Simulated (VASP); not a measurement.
# Mn4Ga (P31m) in VASP: notebook

The runs below take Mn4Ga through single point, with PBE.

Everything below comes from runs of VASP 6.6.1. Logs are shortened: lines on timing, memory, paths and dates and some standing lists are left out, and cuts for length are marked.

## (1) The cell of the first run

The structure is trigonal, space group P31m (No. 157). The conventional cell has a = 3.676 Å, b = 3.676 Å, c = 6.282 Å, α = 90.00°, β = 90.00°, γ = 120.00°. Mn (site symmetry m) has 2 Ga at 1.81 to 1.98 Å and 4 Mn at 1.84 Å within 2.4 Å. Within 3.5 Å of Mn (site symmetry 3m) lie 1 Ga at 2.63 Å and 6 Mn at 2.79 to 2.90 Å. Within 2.4 Å of Ga (site symmetry 3m) lie 6 Mn at 1.81 to 1.98 Å.

The cell was generated, and may not be a known phase.

## (2) Single point, PBE, collinear spin, ferromagnetic start

Contents of INCAR:

```
SYSTEM = Mn4Ga
ALGO = Fast ; EDIFF = 1E-6
ENCUT = 520 ; GGA = PE
ISIF = 2 ; ISMEAR = 0
ISPIN = 2 ; LASPH = .TRUE.
LCHARG = .FALSE. ; LMAXMIX = 4
LORBIT = 11 ; LREAL = .FALSE.
LWAVE = .FALSE. ; MAGMOM = 4 4 4 4 0
NBANDS = 44 ; NELM = 150
PREC = Accurate ; SIGMA = 0.1
```

Contents of KPOINTS:

```
k-points
0
G
  6 6 4
  0 0 0
```

Contents of POSCAR:

```
Mn4Ga
1.0
    3.6762215500      0.0000000000      0.0000000000
   -1.8381107700      3.1837012500      0.0000000000
    0.0000000000      0.0000000000      6.2816123000
Mn Ga
4 1
Direct
    0.5237132500      0.0000000000      0.1234209700
    0.0000000000      0.5237132500      0.1234209700
    0.4762867500      0.4762867500      0.1234209700
    0.0000000000      0.0000000000      0.4692637500
    0.0000000000      0.0000000000      0.0503833900
```

Potentials or basis: VASP PAW PBE potentials, release 64 (Mn_pv, Ga_d).

Run with:

```console
> cat potpaw_PBE.64/Mn_pv/POTCAR potpaw_PBE.64/Ga_d/POTCAR > POTCAR
> mpirun -np 1 vasp_std > vasp.out
```

OUTCAR:

```text
SYSTEM = Mn4Ga
   EDIFF = 1E-6
   ENCUT = 520
   GGA = PE
   ISIF = 2
   ISMEAR = 0
   ISPIN = 2
   LASPH = .TRUE.
   LORBIT = 11
   LREAL = .FALSE.
   NELM = 150
   PREC = Accurate

 ion  position               nearest neighbor table
   1  0.524  0.000  0.123-   5 1.81   3 1.84   3 1.84   2 1.84   2 1.84   5 1.98   4 2.79   4 2.90
                             2 3.03   3 3.03
   2  0.000  0.524  0.123-   5 1.81   3 1.84   1 1.84   3 1.84   1 1.84   5 1.98   4 2.79   4 2.90
                             1 3.03   3 3.03
   3  0.476  0.476  0.123-   5 1.81   1 1.84   1 1.84   2 1.84   2 1.84   5 1.98   4 2.79   4 2.90
                             2 3.03   1 3.03
   4  0.000  0.000  0.469-   5 2.63   2 2.79   1 2.79   3 2.79   2 2.90   1 2.90   3 2.90
   5  0.000  0.000  0.050-   2 1.81   1 1.81   3 1.81   2 1.98   1 1.98   3 1.98   4 2.63

  LATTYP: Found a hexagonal cell.
 ALAT       =     3.6762215500
 C/A-ratio  =     1.7087142912

  Lattice vectors:

 A1 = (   3.6762215500,   0.0000000000,   0.0000000000)
 A2 = (  -1.8381107700,   3.1837012500,   0.0000000000)
 A3 = (   0.0000000000,   0.0000000000,   6.2816123000)

Analysis of symmetry for initial positions (statically):
=====================================================================
 Subroutine PRICEL returns:
 Original cell was already a primitive cell.

 Routine SETGRP: Setting up the symmetry group for a
 hexagonal supercell.

 Subroutine GETGRP returns: Found  6 space group operations
 (whereof  6 operations were pure point group operations)
 out of a pool of 24 trial point group operations.

The static configuration has the point symmetry C_3v.

Analysis of symmetry for dynamics (positions and initial velocities):
=====================================================================
 Subroutine PRICEL returns:
 Original cell was already a primitive cell.

 Routine SETGRP: Setting up the symmetry group for a
 hexagonal supercell.

 Subroutine GETGRP returns: Found  6 space group operations
 (whereof  6 operations were pure point group operations)
 out of a pool of 24 trial point group operations.

The dynamic configuration has the point symmetry C_3v.

Analysis of structural, dynamic, and magnetic symmetry:
=====================================================================
 Subroutine PRICEL returns:
 Original cell was already a primitive cell.

 Routine SETGRP: Setting up the symmetry group for a
 hexagonal supercell.

 Subroutine GETGRP returns: Found  6 space group operations
 (whereof  6 operations were pure point group operations)
 out of a pool of 24 trial point group operations.

The overall configuration has the point symmetry C_3v.

 Subroutine INISYM returns: Found  6 space group operations
 (whereof  6 operations are pure point group operations),
 and found     1 'primitive' translations

----------------------------------------------------------------------------------------

                                     Primitive cell

  volume of cell :      73.5199

  direct lattice vectors                    reciprocal lattice vectors
     3.676221550  0.000000000  0.000000000     0.272018426  0.157049911  0.000000000
    -1.838110770  3.183701250  0.000000000     0.000000000  0.314099823  0.000000000
     0.000000000  0.000000000  6.281612300     0.000000000  0.000000000  0.159194798

  length of vectors
     3.676221550  3.676221546  6.281612300     0.314099823  0.314099823  0.159194798

  position of ions in fractional coordinates (direct lattice)
     0.523713250  0.000000000  0.123420970
     0.000000000  0.523713250  0.123420970
     0.476286750  0.476286750  0.123420970
     0.000000000  0.000000000  0.469263750
     0.000000000  0.000000000  0.050383390

  ion indices of the primitive-cell ions
   primitive index   ion index
                 1           1
                 2           2
                 3           3
                 4           4
                 5           5

----------------------------------------------------------------------------------------

 KPOINTS: k-points

Automatic generation of k-mesh.
 Grid dimensions read from file:
 generate k-points for:    6    6    4

 Generating k-lattice:

  Cartesian coordinates                     Fractional coordinates (reciprocal lattice)
     0.045336404  0.026174985  0.000000000     0.166666667  0.000000000  0.000000000
     0.000000000  0.052349971  0.000000000     0.000000000  0.166666667  0.000000000
     0.000000000  0.000000000  0.039798699     0.000000000  0.000000000  0.250000000

  Length of vectors
     0.052349970  0.052349971  0.039798699

  Shift w.r.t. Gamma in fractional coordinates (k-lattice)
     0.000000000  0.000000000  0.000000000

 Subroutine IBZKPT returns following result:
 ===========================================

 Found     24 irreducible k-points:

 Following reciprocal coordinates:
            Coordinates               Weight
  0.000000  0.000000  0.000000      1.000000
  0.166667  0.000000  0.000000      6.000000
  0.333333  0.000000  0.000000      6.000000
  0.500000 -0.000000  0.000000      3.000000
  0.166667  0.166667  0.000000      6.000000
  0.333333  0.166667  0.000000     12.000000
[... 16 lines left out ...]
  0.333333  0.166667  0.500000     12.000000
  0.333333  0.333333  0.500000      2.000000
   k-points           NKPTS =     24   k-points in BZ     NKDIM =     24   number of bands    NBANDS=     44
   number of dos      NEDOS =    301   number of ions     NIONS =      5
   total plane-waves  NPLWV =  37632
   dimension x,y,z NGX =    28 NGY =   28 NGZ =   48
   dimension x,y,z NGXF=    56 NGYF=   56 NGZF=   96
   ions per type =               4   1
   NGX,Y,Z   is equivalent  to a cutoff of  12.66, 12.66, 12.70 a.u.
   NGXF,Y,Z  is equivalent  to a cutoff of  25.32, 25.32, 25.41 a.u.
 SYSTEM =  Mn4Ga
   PREC   = accura    normal or accurate (medium, high low for compatibility)
   ISTART =      0    job   : 0-new  1-cont  2-samecut
   ICHARG =      2    charge: 1-file 2-atom 10-const
   ISPIN  =      2    spin polarized calculation?
   LNONCOLLINEAR =      F non collinear calculations
   LSORBIT =      F    spin-orbit coupling
   LASPH  =      T    aspherical Exc in radial PAW
   ENCUT  =  520.0 eV  38.22 Ry    6.18 a.u.   6.84  6.84 11.68*2*pi/ulx,y,z
[... 24 lines left out ...]
  Thomas-Fermi vector in A             =   2.672859
   LORBIT       =     11    0 simple, 1 ext, 2 COOP (PROOUT), +10 PAW based schemes
   GGA     = PE    functional components
   LHFCALC =     F    Hartree Fock is set to
   AEXX    =    0.0000 exact exchange contribution
   IVDW    =     0    specifies the selected vdW correction
   LEPSILON=     F    determine dielectric tensor
   LRPA    =     F    only Hartree local field effects (RPA)
 spin polarized calculation
 RMM-DIIS sequential band-by-band and
 Gauss-broadening in eV      SIGMA  =   0.10
  energy-cutoff  :      520.00
  volume of cell :       73.52
 maximum number of plane-waves:      1996
   NGX = 13   NGY = 13   NGZ = 23

 number of electron      64.9999980 magnetization       0.0039539

 number of electron      64.9999980 magnetization      -0.0622716

 Free energy of the ion-electron system (eV)
  ---------------------------------------------------
  ext. energy  EPLUGINS =         0.00000000
  ---------------------------------------------------
  free energy    TOTEN  =        -9.06173362 eV

  energy without entropy =       -9.01961209  energy(sigma->0) =       -9.04067286

 E-fermi :   6.9633     XC(G=0): -11.0846

 val. band max:        6.9600595926   @ k =  -0.1667   0.5000   0.2500
 cond. band min:       6.9709290621   @ k =   0.1667   0.1667   0.0000
 fundamental gap:      0.0108694696
 Fermi energy:         6.9632599198

 spin component 1

 k-point     1 :       0.0000    0.0000    0.0000
  band No.  band energies     occupation
      1     -45.6739      1.00000
      2     -43.4936      1.00000
      3     -43.4936      1.00000
      4     -41.8782      1.00000
      5     -40.8443      1.00000
      6     -40.8443      1.00000
[... 36 lines left out ...]
     43      15.3232      0.00000
     44      15.8832      0.00000

 k-point     2 :       0.1667    0.0000    0.0000
  band No.  band energies     occupation
      1     -45.4063      1.00000
      2     -43.4628      1.00000
      3     -43.2792      1.00000
      4     -41.8189      1.00000
      5     -40.9078      1.00000
      6     -40.8471      1.00000
[... 36 lines left out ...]
     43      14.5355      0.00000
     44      15.2396      0.00000

 k-point     3 :       0.3333    0.0000    0.0000
  band No.  band energies     occupation
      1     -44.7989      1.00000
      2     -43.2419      1.00000
      3     -42.6807      1.00000
      4     -41.6657      1.00000
      5     -41.2950      1.00000
      6     -41.0709      1.00000
[... 976 lines left out ...]
     43      12.1878      0.00000
     44      12.8915      0.00000

 k-point    24 :       0.3333    0.3333    0.5000
  band No.  band energies     occupation
      1     -43.5341      1.00000
      2     -43.5341      1.00000
      3     -42.8566      1.00000
      4     -41.3817      1.00000
      5     -41.3817      1.00000
      6     -41.2010      1.00000
[... 36 lines left out ...]
     43       9.8802      0.00000
     44      13.6805      0.00000
 Fermi energy:         6.9632599198

 spin component 2

 k-point     1 :       0.0000    0.0000    0.0000
  band No.  band energies     occupation
      1     -45.7554      1.00000
      2     -43.6108      1.00000
      3     -43.6108      1.00000
      4     -41.9865      1.00000
      5     -40.9539      1.00000
      6     -40.9539      1.00000
[... 36 lines left out ...]
     43      15.3060      0.00000
     44      15.8475      0.00000

 k-point     2 :       0.1667    0.0000    0.0000
  band No.  band energies     occupation
      1     -45.4885      1.00000
      2     -43.5795      1.00000
      3     -43.3968      1.00000
      4     -41.9272      1.00000
      5     -41.0172      1.00000
      6     -40.9557      1.00000
[... 36 lines left out ...]
     43      14.5267      0.00000
     44      15.2203      0.00000

 k-point     3 :       0.3333    0.0000    0.0000
  band No.  band energies     occupation
      1     -44.8849      1.00000
      2     -43.3549      1.00000
      3     -42.7996      1.00000
      4     -41.7745      1.00000
      5     -41.4063      1.00000
      6     -41.1803      1.00000
[... 976 lines left out ...]
     43      12.3196      0.00000
     44      12.9335      0.00000

 k-point    24 :       0.3333    0.3333    0.5000
  band No.  band energies     occupation
      1     -43.6251      1.00000
      2     -43.6251      1.00000
      3     -42.9827      1.00000
      4     -41.4923      1.00000
      5     -41.4923      1.00000
      6     -41.3221      1.00000
[... 36 lines left out ...]
     43      10.0454      0.00000
     44      13.6715      0.00000

------------------------ aborting loop because EDIFF is reached ----------------------------------------

  FORCE on cell =-STRESS in cart. coord.  units (eV):
  Direction    XX          YY          ZZ          XY          YZ          ZX
  --------------------------------------------------------------------------------------
  -------------------------------------------------------------------------------------
  Total      111.3080779    111.3080777      1.7699955      0.0000002     -0.0000000      0.0000000
  in kB     2425.6724337   2425.6724303     38.5724861      0.0000038     -0.0000000      0.0000000
  external PRESSURE =    1629.9724500 kB  Pullay stress =       0.0000000 kB

 VOLUME and BASIS-vectors are now :
 -----------------------------------------------------------------------------
  energy-cutoff  :      520.00
  volume of cell :       73.52
      direct lattice vectors                 reciprocal lattice vectors
     3.676221550  0.000000000  0.000000000     0.272018426  0.157049911  0.000000000
    -1.838110770  3.183701250  0.000000000     0.000000000  0.314099823  0.000000000
     0.000000000  0.000000000  6.281612300     0.000000000  0.000000000  0.159194798

 POSITION                                       TOTAL-FORCE (eV/Angst)
 -----------------------------------------------------------------------------------
      1.92529      0.00000      0.77528        -6.918856     -0.000000      6.659710
     -0.96264      1.66735      0.77528         3.459428     -5.991905      6.659710
      0.87547      1.51635      0.77528         3.459428      5.991905      6.659710
      0.00000      0.00000      2.94773         0.000000     -0.000000     -2.042132
      0.00000      0.00000      0.31649        -0.000000      0.000000    -17.936999
 -----------------------------------------------------------------------------------
    total drift:                                0.000011      0.000018     -0.000518

  FREE ENERGIE OF THE ION-ELECTRON SYSTEM (eV)
  ---------------------------------------------------
  free  energy   TOTEN  =        -9.0617336247 eV

  energy  without entropy=       -9.0196120889  energy(sigma->0) =       -9.04067286

 total charge

# of ion       s       p       d       tot
------------------------------------------
    1        0.631   6.720   6.259  13.610
    2        0.631   6.720   6.259  13.610
    3        0.631   6.720   6.259  13.610
    4        0.211   6.090   5.118  11.419
    5        1.280   1.833  10.512  13.624
--------------------------------------------------
tot          3.382  28.084  34.408  65.873

 magnetization (x)

# of ion       s       p       d       tot
------------------------------------------
    1       -0.009  -0.006  -0.098  -0.112
    2       -0.009  -0.006  -0.098  -0.112
    3       -0.009  -0.006  -0.098  -0.112
    4        0.006   0.009   0.183   0.198
    5       -0.001  -0.004  -0.007  -0.012
--------------------------------------------------
tot         -0.021  -0.013  -0.117  -0.151
```

It took 7 min on 1 thread of Intel Xeon Platinum 8488C (Sapphire Rapids), shared host; peak memory 0.29 GiB.

What came out:

```yaml
Free_energy: -9.0617 eV
Pressure: 163.0 GPa
Largest_force: 17.937 eV/Å
Net_moment: -0.06 μB per cell
Site_moments: Mn -0.11, +0.20 (each value once); Ga -0.01 μB
```

Forces on the atoms (eV/Å):
```
Mn   -6.919   0.000   6.660
Mn    3.459  -5.992   6.660
Mn    3.459   5.992   6.660
Mn    0.000   0.000  -2.042
Ga    0.000   0.000 -17.937
```

Stress tensor (GPa, compression positive):
```
242.57   0.00   0.00
  0.00 242.57   0.00
  0.00   0.00   3.86
```

Levels at points of the mesh, in eV from the Fermi level:
Spin up:
```tsv
k point	band 30	band 31	band 32	band 33	band 34	band 35
(0.00, 0.00, 0.00)	-0.32	-0.32	0.40	0.87	0.87	1.60
(0.50, 0.00, 0.00)	-1.08	-0.89	-0.50	-0.49	-0.11	0.23
(0.00, 0.00, 0.50)	-0.35	-0.35	0.85	0.85	1.55	1.69
(0.50, 0.00, 0.50)	-1.11	-0.73	-0.61	-0.29	-0.16	0.26
```
Spin down:
```tsv
k point	band 31	band 32	band 33	band 34	band 35	band 36
(0.00, 0.00, 0.00)	0.16	0.16	0.81	0.81	1.49	1.65
(0.50, 0.00, 0.00)	-0.71	-0.69	-0.20	-0.05	0.10	0.57
(0.00, 0.00, 0.50)	0.11	0.79	0.79	1.42	1.64	1.64
(0.50, 0.00, 0.50)	-0.71	-0.65	-0.26	-0.11	0.13	0.66
```

Caveat: atoms lie so close that the PAW spheres overlap strongly, which falsifies energies and pressures; the stress differs along the axes, from 4 to 243 GPa; forces of over 1 eV/Å act on the atoms, so gaps and moduli don't describe the material at rest.

## (3) Single point, PBE, collinear spin, ferromagnetic start

This run uses another cell than the first one, of 17.82 Å³/atom.

Contents of INCAR:

```
SYSTEM = Mn4Ga
PREC     = Accurate       ! precision mode
ENCUT    = 520            ! plane-wave cutoff, eV
EDIFF    = 1E-7           ! SCF threshold, eV
ISMEAR   = 0              ! smearing method
SIGMA    = 0.1            ! smearing width, eV
LREAL    = .FALSE.        ! projectors in reciprocal space
LASPH    = .TRUE.         ! aspherical terms in the spheres
NELM     = 150            ! most SCF steps
ALGO     = Fast           ! electronic algorithm
ISIF     = 2              ! what is computed and relaxed
LWAVE    = .FALSE.        ! write WAVECAR
LCHARG   = .FALSE.        ! write CHGCAR
ISPIN    = 2              ! spin polarisation
MAGMOM   = 4 4 4 4 0      ! initial moments
LORBIT   = 11             ! projections on sites
LMAXMIX  = 4              ! l up to which the mixer works
GGA      = PE             ! functional
NBANDS   = 44             ! bands
```

Contents of KPOINTS:

```
regular mesh
0
G
  6 6 4
  0 0 0
```

Contents of POSCAR:

```
Mn4Ga
1.0
    4.5013209310     -0.0000000035      0.0000000000
   -2.2506604624      3.8982582786      0.0000000000
    0.0000000000      0.0000000000      5.0765966069
Mn Ga
4 1
Direct
    0.4998559310      0.0000000000      0.1926801878
    0.0000000000      0.4998559310      0.1926801878
    0.5001440690      0.5001440690      0.1926801878
    0.0000000000      0.0000000000      0.4100447820
    0.0000000000      0.0000000000     -0.0981752954
```

Potentials or basis: VASP PAW PBE potentials, release 64 (Mn_pv, Ga_d).

Run with:

```console
> cat potpaw_PBE.64/Mn_pv/POTCAR potpaw_PBE.64/Ga_d/POTCAR > POTCAR
> mpirun -np 1 vasp_std > vasp.out
```

Wall time 4 min (1 thread of Intel Xeon Platinum 8488C (Sapphire Rapids), shared host); peak memory 0.34 GiB.

The run converged. Its results:

```
Free energy                                           : -34.7906 eV
Pressure                                              : 0.3 GPa
Largest force                                         : 0.042 eV/Å
Net moment                                            : 1.08 μB per cell
Site moments                                          : Mn +1.16, -2.48 (each value once); Ga +0.02 μB
Valence electrons inside the program's atomic spheres : Mn 11.97, 11.70 (each value once); Ga 11.65
```

Forces on the atoms (eV/Å):
```
Mn   0.003  0.000 -0.013
Mn  -0.002  0.003 -0.013
Mn  -0.002 -0.003 -0.013
Mn   0.000  0.000  0.042
Ga   0.000  0.000 -0.003
```

Stress tensor (GPa, compression positive):
```
0.41 0.00 0.00
0.00 0.41 0.00
0.00 0.00 0.01
```

Levels at points of the mesh, in eV from the Fermi level:
Spin up:
| k point | band 30 | band 31 | band 32 | band 33 | band 34 | band 35 | band 36 | band 37 |
| --- | --- | --- | --- | --- | --- | --- | --- | --- |
| (0.00, 0.00, 0.00) | -0.16 | -0.02 | -0.02 | 0.32 | 0.47 | 0.89 | 0.89 | 1.70 |
| (0.50, 0.00, 0.00) | -1.50 | -0.94 | -0.69 | -0.68 | 0.33 | 0.62 | 0.76 | 1.14 |
| (0.00, 0.00, 0.50) | -0.41 | -0.35 | -0.17 | -0.17 | 0.32 | 0.90 | 0.90 | 1.63 |
| (0.50, 0.00, 0.50) | -1.60 | -0.96 | -0.95 | -0.50 | -0.06 | 0.35 | 0.61 | 0.76 |
Spin down:
```csv
k point,band 27,band 28,band 29,band 30,band 31,band 32,band 33,band 34,band 35,band 36
"(0.00, 0.00, 0.00)",-1.45,-1.45,-1.28,-1.28,0.16,1.35,1.35,1.41,1.52,1.52
"(0.50, 0.00, 0.00)",-1.34,-1.13,-1.06,-0.93,-0.64,-0.50,-0.38,-0.16,0.62,0.85
"(0.00, 0.00, 0.50)",-1.73,-1.73,-1.28,-1.28,-0.45,1.40,1.43,1.43,1.67,1.67
"(0.50, 0.00, 0.50)",-1.30,-1.27,-0.90,-0.78,-0.72,-0.38,0.06,0.49,0.61,0.86
```
